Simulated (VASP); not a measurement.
Write the native input for VASP 6.6.1 that does the following.

```
Task                   : single point
Functional             : LDA
Potentials or basis    : VASP PAW LDA potentials, release 64 (Cr_pv)
Cutoff                 : 520 eV
k mesh                 : 16 × 16 × 16
Occupations            : methfessel-paxton, width 0.01 eV
Spin                   : no spin polarisation
Dipole correction      : no
Further INCAR settings : ALGO = Normal; EDIFF = 1e-07; NBANDS = 12
```

The structure of Cr lies in POSCAR:

```
Cr
1.0
   -1.3942485114      1.3942485114      1.3942485114
    1.3942485114     -1.3942485114      1.3942485114
    1.3942485114      1.3942485114     -1.3942485114
Cr
1
Direct
    0.0000000000      0.0000000000      0.0000000000
```

These files were run (other wordings do the same):

INCAR

```
SYSTEM = Cr
  PREC = Accurate
  ENCUT = 520
  EDIFF = 1E-7
  ISMEAR = 1
  SIGMA = 0.01
  LREAL = .False.
  LASPH = .True.
  NELM = 60
  ALGO = Normal
  ISIF = 2
  LWAVE = .False.
  LCHARG = .False.
  GGA = CA
  NBANDS = 12
```

KPOINTS

```
regular mesh
0
Gamma
  16 16 16
  0 0 0
```

Potentials or basis: VASP PAW LDA potentials, release 64 (Cr_pv).

The run is started by

```sh
$ cat potpaw_LDA.64/Cr_pv/POTCAR > POTCAR
$ mpirun -np 1 vasp_std > vasp.out
```

Results of the run:

```yaml
Pressure: 0.1 GPa
Band_gap_on_the_k_mesh: zero (band 6 reaches 14.42 eV, above the bottom of band 7 at 10.72 eV)
```

Caveat: the run has no spin polarisation.

Run time: 8.3 s on 1 thread of Intel(R) Xeon(R) Platinum 8488C (Sapphire Rapids) (shared host), peak memory 0.12 GiB.
